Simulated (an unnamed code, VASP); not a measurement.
## Two plane-wave programs on Zn2Sb3

```
Zn Sb
1.0
     3.81352    2.20174    4.93069
    -3.81352    2.20174    4.93069
     0.00000   -4.40347    4.93069
Zn Sb
4 6
Direct
  0.34010 0.34010 0.34010
  0.15990 0.15990 0.15990
  0.65990 0.65990 0.65990
  0.84010 0.84010 0.84010
  0.59366 0.90634 0.25000
  0.25000 0.59366 0.90634
  0.90634 0.25000 0.59366
  0.40634 0.09366 0.75000
  0.75000 0.40634 0.09366
  0.09366 0.75000 0.40634
```

Alike in both runs: functional PBE; k mesh 6 × 6 × 6; occupations gaussian, width 0.1 eV; no spin polarisation.

The unnamed code relaxed the structure, and its values are those at the end. VASP's run is a single point on that final structure, the one shown.

|  | VASP | unnamed code |
| --- | --- | --- |
| version | VASP 6.6.1 | unnamed code |
| potentials or method | VASP PAW PBE potentials, release 64 (Zn, Sb) | scalar-relativistic, plane waves, PAW |
| plane-wave cutoff (eV) | 520 | 420 |
| valence electrons in the cell | 78 | 138 |

|  | VASP | unnamed code | unnamed code less VASP |
| --- | --- | --- | --- |
| gap on the k mesh at the Fermi level (eV) | none | none | - |
| pressure (GPa) | 0.0 | 0.0 | -0.03 |

A gap of «none» marks a metal or a gap that the smearing closes. VASP's potentials hold 78 valence electrons a cell and the unnamed code's 138, so a difference there can come from the potentials and not from the codes.

Neither program's run includes spin-orbit coupling.

How long it took:

- unnamed code: 11 min of wall time on 1 thread of an Arm Neoverse V2, started by `dft run input.yaml --threads 1 --pin off --max-ram 2560MiB --backend cpu --events-out ev --progress --plain --runs-dir out`.

Each time is that of a single run on a host shared with other jobs, which can slow it. The unnamed code's time covers its whole relaxation, of 13 steps. The unnamed code was a development build.
